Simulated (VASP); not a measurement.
A run of VASP 6.6.1 is set up as follows.

The input INCAR:

```
SYSTEM = Te2Mo
ALGO = Normal ; DIPOL = 0.5 0.5 0.500
EDIFF = 1E-6 ; ENCUT = 400
GGA = PS ; GGA_COMPAT = .FALSE.
IDIPOL = 3 ; ISIF = 2
ISMEAR = 0 ; IVDW = 13
LASPH = .TRUE. ; LCHARG = .TRUE.
LDIPOL = .TRUE. ; LELF = .TRUE.
LREAL = .FALSE. ; LVACPOTAV = .TRUE.
LVHAR = .TRUE. ; LWAVE = .FALSE.
NBANDS = 20 ; NELM = 120
NELMDL = -8 ; PREC = Accurate
SIGMA = 0.03
```

The input KPOINTS:

```
k-points
0
G
  12 12 1
  0 0 0
```

The input POSCAR:

```
Te2Mo
1.0
    3.5200000000      0.0000000000      0.0000000000
   -1.7600000000      3.0484094213      0.0000000000
    0.0000000000      0.0000000000     17.6200000000
Te Mo
2 1
Direct
    0.6666670000      0.3333330000      0.3972758229
    0.6666670000      0.3333330000      0.6027241771
    0.3333330000      0.6666670000      0.5000000000
```

Potentials or basis: VASP PAW PBE potentials, release 64 (Te, Mo_sv).

Command:

```bash
$ cat potpaw_PBE.64/Te/POTCAR potpaw_PBE.64/Mo_sv/POTCAR > POTCAR
$ mpirun -np 1 vasp_std > vasp.out
```

What does it give for the band gap on the k mesh?

1.15 eV.

Estimate the dispersion energy per atom.

-0.222 eV.

What does it give for the largest force?

0.276 eV/Å.

Forces in eV/Å, atoms in the order of the input:
```
Te   0.000  0.000  0.276
Te   0.000  0.000 -0.276
Mo   0.000  0.000  0.000
```

Caveat: the PAW data sets were made with another functional, which shifts forces and pressure a little; spin-orbit coupling is left out, which moves the levels of the heavy elements.

The PBEsol+D4 single point behind this (3 atoms in its input) took 1.7 min of wall time on one MPI rank of Intel Xeon 8481C. The host was shared with other jobs, which can slow a run.
